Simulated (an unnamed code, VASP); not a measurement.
## SnSe2 in VASP and in the unnamed code

File INCAR:

```
PREC = Accurate
ENCUT = 520
EDIFF = 1E-6
ISMEAR = -1
SIGMA = 0.02
LREAL = False
LASPH = True
NELM = 80
ALGO = Normal
ISIF = 2
LWAVE = False
LCHARG = True
LDIPOL = True
IDIPOL = 3
DIPOL = 0.5 0.5 0.299
GGA = PE
LELF = True
LVHAR = True
LVACPOTAV = True
NBANDS = 20
```

File KPOINTS:

```
regular mesh
0
Gamma
  12 12 1
```

POSCAR

```
SnSe2
1.0
    3.9118971866      0.0000000000      0.0000000000
   -1.9559485933      3.3878023406      0.0000000000
    0.0000000000      0.0000000000     30.0650267632
Sn Se
1 2
Direct
    0.0000000000      0.0000000000      0.2993511388
    0.3333333333      0.6666666667      0.3508675379
    0.6666666667      0.3333333333      0.2478347397
```

Input for the unnamed code:

```yaml
crystal:
  lattice:
    - [3.9118971866, 0.0, 0.0]
    - [-1.9559485933, 3.3878023406, 0.0]
    - [0.0, 0.0, 30.0650267632]
  atoms:
    - { symbol: Sn, position: [0.0, 0.0, 0.2993511388] }
    - { symbol: Se, position: [0.3333333333, 0.6666666667, 0.3508675379] }
    - { symbol: Se, position: [0.6666666667, 0.3333333333, 0.2478347397] }
  periodic: [true, true, false]
kpoints:
  mp_grid: { grid: [12, 12, 1] }
  band_path:
    path:
      - [0.0, 0.0, 0.0]
      - [0.5, 0.0, 0.0]
      - [0.3333333333, 0.3333333333, 0.0]
      - [0.0, 0.151042, 0.0]
      - [0.0, 0.5, 0.0]
    npoints: 1
hamiltonian:
  xc: pbe
scf:
  occupations: { method: fermi_dirac, width: 0.02 }
  n_extra_bands: 4
output:
  forces: true
  stress: true
  eigenvalues: true
```

Change from the starting cell: hydrostatic strain +2.0%.

Alike in both runs: task single point; functional PBE; k mesh 12 × 12 × 1; occupations fermi-dirac, width 0.02 eV; no spin polarisation.

|  | VASP | unnamed code |
| --- | --- | --- |
| version | VASP 6.6.1 | unnamed code |
| potentials or method | VASP PAW PBE potentials, release 64 (Sn_d, Se) | plane waves, PAW |
| plane-wave cutoff (eV) | 520 | 420 |
| valence electrons in the cell | 26 | 46 |

|  | VASP | unnamed code | unnamed code less VASP |
| --- | --- | --- | --- |
| gap on the k mesh at the Fermi level (eV) | 0.91 | 0.91 | +0.003 |
| rms of the force components (eV/Å) | 0.140 | 0.135 | -0.0059 |

Atom by atom the forces differ by 0.006 eV/Å (rms over components). With one functional, cell and mesh, what is left measures potentials, basis and numerics. VASP's potentials hold 26 valence electrons a cell and the unnamed code's 46, so a difference there can come from the potentials and not from the codes.

Cost of the runs:

- unnamed code: 5.4 s of wall time on 2 threads of an AMD EPYC 7R13 (Zen 3), started by `dft run input.yaml --threads 2 --pin off --max-ram 20275MiB --backend cpu --events-out ev --progress --plain --runs-dir out`.

Each run was timed once on a shared host, so it is rough. A time includes anything else that the run computed. The unnamed code was a development build.
